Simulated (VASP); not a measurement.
# Ge3W2 (Pmmm) in VASP: relaxation of cell and atoms with PBE

Aim: the relaxation of cell and atoms of Ge3W2 with PBE.

Program: VASP 6.6.1. These are calculated values, not measurements. Logs are shortened: lines on timing, memory, paths and dates and some standing lists are left out, and cuts for length are marked.

## Step 1: The cell of the first run

It takes space group Pmmm (No. 47, orthorhombic). Conventional cell: a = 4.074 Å, b = 5.012 Å, c = 6.042 Å, α = 90.00°, β = 90.00°, γ = 90.00°. Within 2.7 Å of Ge (site symmetry mmm) lie 2 W at 2.04 Å. Ge (site symmetry mmm) has 2 Ge at 2.04 Å within 2.7 Å. Within 2.7 Å of Ge (site symmetry mmm) lie 2 Ge at 2.04 Å. Within 3.3 Å of W (site symmetry mmm) lie 2 W at 2.51 Å and 4 Ge at 3.23 Å. Within 2.7 Å of W (site symmetry mmm) lie 2 Ge at 2.04 Å and 2 W at 2.51 Å.

The cell was generated, and may not be a known phase.

## Step 2: Relaxation of cell and atoms, PBE

Input file INCAR:

```
SYSTEM = Ge3W2
PREC     = Accurate       ! precision mode
ENCUT    = 600            ! plane-wave cutoff, eV
EDIFF    = 1E-6           ! SCF threshold, eV
ISMEAR   = 0              ! smearing method
SIGMA    = 0.1            ! smearing width, eV
LREAL    = .FALSE.        ! projectors in reciprocal space
LASPH    = .TRUE.         ! aspherical terms in the spheres
NELM     = 80             ! most SCF steps
ALGO     = Normal         ! electronic algorithm
ISIF     = 3              ! what is computed and relaxed
LWAVE    = .FALSE.        ! write WAVECAR
LCHARG   = .FALSE.        ! write CHGCAR
GGA      = PE             ! functional
IBRION   = 2              ! ionic algorithm
NSW      = 90             ! ionic steps
EDIFFG   = -0.04          ! ionic threshold
```

Input file KPOINTS:

```
regular mesh
0
G
  4 4 4
  0 0 0
```

Input file POSCAR:

```
Ge3W2
1.0
    4.0738268100      0.0000000000      0.0000000000
    0.0000000000      5.0115754300      0.0000000000
    0.0000000000      0.0000000000      6.0415619100
Ge W
3 2
Direct
    0.0000000000      0.0000000000      0.5000000000
    0.5000000000      0.0000000000      0.0000000000
    0.0000000000      0.0000000000      0.0000000000
    0.5000000000      0.5000000000      0.5000000000
    0.5000000000      0.0000000000      0.5000000000
```

Potentials or basis: VASP PAW PBE potentials, release 64 (Ge_d, W_sv).

Started as:

```console
> cat potpaw_PBE.64/Ge_d/POTCAR potpaw_PBE.64/W_sv/POTCAR > POTCAR
> mpirun -np 1 vasp_std > vasp.out
```

OUTCAR:

```text
SYSTEM = Ge3W2
   PREC = Accurate
   ENCUT = 600
   EDIFF = 1E-6
   ISMEAR = 0
   LREAL = .FALSE.
   LASPH = .TRUE.
   NELM = 80
   ISIF = 3
   GGA = PE
   IBRION = 2
   NSW = 90
   EDIFFG = -0.04

 ion  position               nearest neighbor table
   1  0.000  0.000  0.500-   5 2.04   5 2.04
   2  0.500  0.000  0.000-   3 2.04   3 2.04   5 3.02   5 3.02
   3  0.000  0.000  0.000-   2 2.04   2 2.04
   4  0.500  0.500  0.500-   5 2.51   5 2.51
   5  0.500  0.000  0.500-   1 2.04   1 2.04   4 2.51   4 2.51   2 3.02   2 3.02

  LATTYP: Found a simple orthorhombic cell.
 ALAT       =     4.0738268100
 B/A-ratio  =     1.2301886319
 C/A-ratio  =     1.4830188400

  Lattice vectors:

 A1 = (   4.0738268100,   0.0000000000,   0.0000000000)
 A2 = (   0.0000000000,   5.0115754300,   0.0000000000)
 A3 = (   0.0000000000,   0.0000000000,   6.0415619100)

Analysis of symmetry for initial positions (statically):
=====================================================================
 Subroutine PRICEL returns:
 Original cell was already a primitive cell.

 Routine SETGRP: Setting up the symmetry group for a
 simple orthorhombic supercell.

 Subroutine GETGRP returns: Found  8 space group operations
 (whereof  8 operations were pure point group operations)
 out of a pool of  8 trial point group operations.

The static configuration has the point symmetry D_2h.

Analysis of symmetry for dynamics (positions and initial velocities):
=====================================================================
 Subroutine PRICEL returns:
 Original cell was already a primitive cell.

 Routine SETGRP: Setting up the symmetry group for a
 simple orthorhombic supercell.

 Subroutine GETGRP returns: Found  8 space group operations
 (whereof  8 operations were pure point group operations)
 out of a pool of  8 trial point group operations.

The dynamic configuration has the point symmetry D_2h.

 Subroutine INISYM returns: Found  8 space group operations
 (whereof  8 operations are pure point group operations),
 and found     1 'primitive' translations

----------------------------------------------------------------------------------------

                                     Primitive cell

  volume of cell :     123.3463

  direct lattice vectors                    reciprocal lattice vectors
     4.073826810  0.000000000  0.000000000     0.245469444  0.000000000  0.000000000
     0.000000000  5.011575430  0.000000000     0.000000000  0.199538052  0.000000000
     0.000000000  0.000000000  6.041561910     0.000000000  0.000000000  0.165520111

  length of vectors
     4.073826810  5.011575430  6.041561910     0.245469444  0.199538052  0.165520111

  position of ions in fractional coordinates (direct lattice)
     0.000000000  0.000000000  0.500000000
     0.500000000  0.000000000  0.000000000
     0.000000000  0.000000000  0.000000000
     0.500000000  0.500000000  0.500000000
     0.500000000  0.000000000  0.500000000

  ion indices of the primitive-cell ions
   primitive index   ion index
                 1           1
                 2           2
                 3           3
                 4           4
                 5           5

----------------------------------------------------------------------------------------

 KPOINTS: regular mesh

Automatic generation of k-mesh.
 Grid dimensions read from file:
 generate k-points for:    4    4    4

 Generating k-lattice:

  Cartesian coordinates                     Fractional coordinates (reciprocal lattice)
     0.061367361  0.000000000  0.000000000     0.250000000  0.000000000  0.000000000
     0.000000000  0.049884513  0.000000000     0.000000000  0.250000000  0.000000000
     0.000000000  0.000000000  0.041380028     0.000000000  0.000000000  0.250000000

  Length of vectors
     0.061367361  0.049884513  0.041380028

  Shift w.r.t. Gamma in fractional coordinates (k-lattice)
     0.000000000  0.000000000  0.000000000

 Subroutine IBZKPT returns following result:
 ===========================================

 Found     27 irreducible k-points:

 Following reciprocal coordinates:
            Coordinates               Weight
  0.000000  0.000000  0.000000      1.000000
  0.250000  0.000000  0.000000      2.000000
  0.500000  0.000000  0.000000      1.000000
  0.000000  0.250000  0.000000      2.000000
  0.250000  0.250000  0.000000      4.000000
  0.500000  0.250000  0.000000      2.000000
[... 16 lines left out ...]
  0.250000  0.250000  0.500000      4.000000
  0.500000  0.250000  0.500000      2.000000
 [... further k-points ...]
   k-points           NKPTS =     27   k-points in BZ     NKDIM =     27   number of bands    NBANDS=     42
   number of dos      NEDOS =    301   number of ions     NIONS =      5
   total plane-waves  NPLWV =  69120
   dimension x,y,z NGX =    36 NGY =   40 NGZ =   48
   dimension x,y,z NGXF=    72 NGYF=   80 NGZF=   96
   ions per type =               3   2
   NGX,Y,Z   is equivalent  to a cutoff of  14.69, 13.27, 13.21 a.u.
   NGXF,Y,Z  is equivalent  to a cutoff of  29.38, 26.54, 26.42 a.u.
 SYSTEM =  Ge3W2
   PREC   = accura    normal or accurate (medium, high low for compatibility)
   ISTART =      0    job   : 0-new  1-cont  2-samecut
   ICHARG =      2    charge: 1-file 2-atom 10-const
   ISPIN  =      1    spin polarized calculation?
   LNONCOLLINEAR =      F non collinear calculations
   LSORBIT =      F    spin-orbit coupling
   LASPH  =      T    aspherical Exc in radial PAW
   ENCUT  =  600.0 eV  44.10 Ry    6.64 a.u.   8.14 10.01 12.07*2*pi/ulx,y,z
   NELM   =     80;   NELMIN=  2; NELMDL= -5     # of ELM steps
   EDIFF  = 0.1E-05   stopping-criterion for ELM
   LREAL  =      F    real-space projection
   EDIFFG = -.4E-01   stopping-criterion for IOM
   NSW    =     90    number of steps for IOM
   IBRION =      2    ionic relax: 0-MD 1-quasi-New 2-CG
   NFREE  =      1    steps in history (QN), initial steepest desc. (CG)
   ISIF   =      3    stress and relaxation
   ISYM   =      2    0-nonsym 1-usesym 2-fastsym
   POTIM  = 0.5000    time-step for ionic-motion
   TEBEG  =    0.0;   TEEND  =   0.0 temperature during run
   PSTRESS=    0.0 pullay stress
   NELECT =      70.0000    total number of electrons
   NUPDOWN=      -1.0000    fix difference up-down
   EMIN   =  10.00;   EMAX   =-10.00  energy-range for DOS
   EFERMI =   0.00;   METHOD = LEGACY
   ISMEAR =     0;   SIGMA  =   0.10  broadening in eV -4-tet -1-fermi 0-gaus
   EFERMI_NEDOS =   21; number of points for ismear=-14 and -15
   IALGO  =     38    algorithm
   IMIX   =      4    mixing-type and parameters
     AMIX     =   0.40;   BMIX     =  1.00
     AMIX_MAG =   1.60;   BMIX_MAG =  1.00
  volume/ion in A,a.u.               =      24.67       166.48
  Fermi-wavevector in a.u.,A,eV,Ry     =   1.355394  2.561323 24.995158  1.837092
  Thomas-Fermi vector in A             =   2.482485
   LORBIT       =      0    0 simple, 1 ext, 2 COOP (PROOUT), +10 PAW based schemes
   GGA     = PE    functional components
   LHFCALC =     F    Hartree Fock is set to
   AEXX    =    0.0000 exact exchange contribution
   IVDW    =     0    specifies the selected vdW correction
   LEPSILON=     F    determine dielectric tensor
   LRPA    =     F    only Hartree local field effects (RPA)
 conjugate gradient relaxation of ions
 non-spin polarized calculation
 Gauss-broadening in eV      SIGMA  =   0.10
  energy-cutoff  :      600.00
  volume of cell :      123.35
 maximum number of plane-waves:      4148
 NGX is ok and might be reduce to    36

--------------------------------------- Ionic step        1  -------------------------------------------

 number of electron      69.9999961 magnetization

 Free energy of the ion-electron system (eV)
  ---------------------------------------------------
  ext. energy  EPLUGINS =         0.00000000
  ---------------------------------------------------
  free energy    TOTEN  =       -24.15862810 eV

  energy without entropy =      -24.11344862  energy(sigma->0) =      -24.13603836

------------------------ aborting loop because EDIFF is reached ----------------------------------------

  FORCE on cell =-STRESS in cart. coord.  units (eV):
  Direction    XX          YY          ZZ          XY          YZ          ZX
  --------------------------------------------------------------------------------------
  -------------------------------------------------------------------------------------
  Total       73.5096847     -3.3905899     -4.6878090     -0.0000000      0.0000000      0.0000000
  in kB      954.8366467    -44.0412648    -60.8911848     -0.0000000      0.0000000      0.0000000
  external PRESSURE =     283.3013991 kB  Pullay stress =       0.0000000 kB
[... 98 lines left out ...]
  FREE ENERGIE OF THE ION-ELECTRON SYSTEM (eV)
  ---------------------------------------------------
  free  energy   TOTEN  =       -30.2321824687 eV

  energy  without entropy=      -30.1864632817  energy(sigma->0) =      -30.20932288

 E-fermi :   4.3979     XC(G=0):  -9.8661

 val. band max:        4.3884698219   @ k =   0.0000   0.2500   0.5000
 cond. band min:       4.3987177252   @ k =   0.5000   0.0000   0.2500
 fundamental gap:      0.0102479033
 Fermi energy:         4.3978786976

 k-point     1 :       0.0000    0.0000    0.0000
  band No.  band energies     occupation
      1     -69.9575      2.00000
      2     -69.3284      2.00000
      3     -35.0342      2.00000
      4     -34.1950      2.00000
      5     -34.1938      2.00000
      6     -33.6701      2.00000
[... 1069 lines left out ...]
     41       7.4735      0.00000
     42       7.4788      0.00000

 [... further k-points ...]

[... ionic steps 4 to 10 ...]

--------------------------------------- Ionic step       11  -------------------------------------------

 number of electron      70.0000002 magnetization

------------------------ aborting loop because EDIFF is reached ----------------------------------------

  FORCE on cell =-STRESS in cart. coord.  units (eV):
  Direction    XX          YY          ZZ          XY          YZ          ZX
  --------------------------------------------------------------------------------------
  -------------------------------------------------------------------------------------
  Total       -0.5861985     -0.8013331     -0.4953951      0.0000000      0.0000000      0.0000000
  in kB       -7.1228639     -9.7369518     -6.0195169      0.0000000      0.0000000      0.0000000
  external PRESSURE =      -7.6264442 kB  Pullay stress =       0.0000000 kB
[... 63 lines left out ...]
  energy  without entropy=      -31.2122896609  energy(sigma->0) =      -31.23411780

--------------------------------------- Ionic step       13  -------------------------------------------

 number of electron      70.0000004 magnetization

 Free energy of the ion-electron system (eV)
  ---------------------------------------------------
  ext. energy  EPLUGINS =         0.00000000
  ---------------------------------------------------
  free energy    TOTEN  =       -31.25594118 eV

  energy without entropy =      -31.21224073  energy(sigma->0) =      -31.23409096

 E-fermi :   4.2363     XC(G=0):  -9.7834

 val. band max:        4.2343239225   @ k =   0.0000   0.2500   0.5000
 cond. band min:       4.2489155273   @ k =   0.2500   0.5000   0.2500
 fundamental gap:      0.0145916047
 Fermi energy:         4.2362949663

 k-point     1 :       0.0000    0.0000    0.0000
  band No.  band energies     occupation
      1     -70.1218      2.00000
      2     -69.4809      2.00000
      3     -35.0727      2.00000
      4     -34.3625      2.00000
      5     -34.3616      2.00000
      6     -33.8277      2.00000
[... 1069 lines left out ...]
     41       7.2108      0.00000
     42       7.2742      0.00000

 [... further k-points ...]

------------------------ aborting loop because EDIFF is reached ----------------------------------------

  FORCE on cell =-STRESS in cart. coord.  units (eV):
  Direction    XX          YY          ZZ          XY          YZ          ZX
  --------------------------------------------------------------------------------------
  -------------------------------------------------------------------------------------
  Total       -0.1940410      0.0181088      0.1236823      0.0000000      0.0000000      0.0000000
  in kB       -2.3827695      0.2223709      1.5187848      0.0000000      0.0000000      0.0000000
  external PRESSURE =      -0.2138713 kB  Pullay stress =       0.0000000 kB
[... 20 lines left out ...]
  FREE ENERGIE OF THE ION-ELECTRON SYSTEM (eV)
  ---------------------------------------------------
  free  energy   TOTEN  =       -31.2559411795 eV

  energy  without entropy=      -31.2122407314  energy(sigma->0) =      -31.23409096

 reached required accuracy - stopping structural energy minimisation
```

Run time: 15 min. Hardware: 1 thread of AMD EPYC 9R45 (Zen 5), shared host; peak memory 0.32 GiB.

Results:

```yaml
Free_energy: -31.2559 eV
Relaxed_volume: 26.09 Å³/atom
Relaxed_cell: a = 5.170 Å, b = 4.890 Å, c = 5.162 Å, α = 90.00°, β = 90.00°, γ = 90.00°
Space_group_after_relaxing_to_0.1_Å: P4/mmm (No. 123)
Energy_gained_by_relaxing: 1419.5 meV/atom
Ionic_steps: 13
Pressure_after_relaxing: 0.0 GPa
Band_gap_on_the_k_mesh: zero (bands 35 and 36 overlap by 0.63 eV)
```

The path:
```tsv
step	energy change (eV)	largest force (eV/Å)	pressure (GPa)	volume (Å³)
1	0.0000	0.0000	28.33	123.35
2	-2.9483	0.0000	-10.99	194.71
3	-6.0736	0.0000	-7.57	154.89
4	-6.1440	0.0000	-6.76	152.71
5	-6.1721	0.0000	-5.46	149.82
6	-6.1731	0.0000	-5.69	150.33
7	-6.9143	0.0000	-1.06	132.73
8	-6.9565	0.0000	0.68	128.94
9	-7.0861	0.0000	1.31	128.21
10	-7.0862	0.0000	1.35	128.18
11	-7.0938	0.0000	-0.76	131.86
12	-7.0973	0.0000	-0.05	130.52
13	-7.0973	0.0000	-0.02	130.47
```

Final structure:
```cif
data_structure
_symmetry_space_group_name_H-M 'P 1'
_symmetry_Int_Tables_number 1
_cell_length_a 5.1697
_cell_length_b 4.8896
_cell_length_c 5.1617
_cell_angle_alpha 90.000
_cell_angle_beta 90.000
_cell_angle_gamma 90.000
_cell_volume 130.47
loop_
_atom_site_label
_atom_site_type_symbol
_atom_site_fract_x
_atom_site_fract_y
_atom_site_fract_z
_atom_site_occupancy
Ge1 Ge 0.00000 0.00000 0.50000 1
Ge2 Ge 0.50000 0.00000 0.00000 1
Ge3 Ge 0.00000 0.00000 0.00000 1
W1 W 0.50000 0.50000 0.50000 1
W2 W 0.50000 0.00000 0.50000 1
```

Levels at points of the mesh, in eV from the Fermi level:
| k point | band 31 | band 32 | band 33 | band 34 | band 35 | band 36 | band 37 | band 38 | band 39 | band 40 |
| --- | --- | --- | --- | --- | --- | --- | --- | --- | --- | --- |
| (0.00, 0.00, 0.00) | -2.99 | -1.97 | -1.34 | -0.83 | 0.03 | 0.36 | 0.37 | 0.80 | 1.37 | 1.79 |
| (0.50, 0.00, 0.00) | -2.97 | -1.27 | -0.45 | -0.18 | 0.08 | 0.23 | 0.52 | 1.23 | 1.30 | 2.12 |
| (0.00, 0.50, 0.00) | -1.03 | -1.03 | -0.96 | -0.95 | -0.84 | -0.09 | -0.08 | 0.07 | 1.02 | 1.88 |
| (0.50, 0.50, 0.00) | -2.13 | -0.95 | -0.28 | -0.27 | -0.12 | -0.08 | 0.12 | 0.29 | 1.01 | 1.31 |
| (0.00, 0.00, 0.50) | -2.97 | -1.27 | -0.45 | -0.18 | 0.09 | 0.24 | 0.52 | 1.23 | 1.29 | 2.14 |
| (0.50, 0.00, 0.50) | -3.04 | -1.02 | 0.35 | 0.48 | 0.51 | 0.55 | 1.84 | 2.11 | 2.12 | 2.56 |
| (0.00, 0.50, 0.50) | -2.13 | -0.95 | -0.27 | -0.27 | -0.13 | -0.08 | 0.12 | 0.28 | 1.02 | 1.31 |
| (0.50, 0.50, 0.50) | -1.40 | -1.38 | -0.54 | -0.26 | -0.26 | -0.04 | 0.12 | 0.15 | 0.89 | 1.97 |

Caveat: the k points lie up to 0.32 Å⁻¹ apart in the final cell, too coarse for converged energies and pressures of a metal; a cell axis changed by over 15 % at a fixed basis, so the end point is rough; spin-orbit coupling is left out, which moves the levels of the heavy elements.
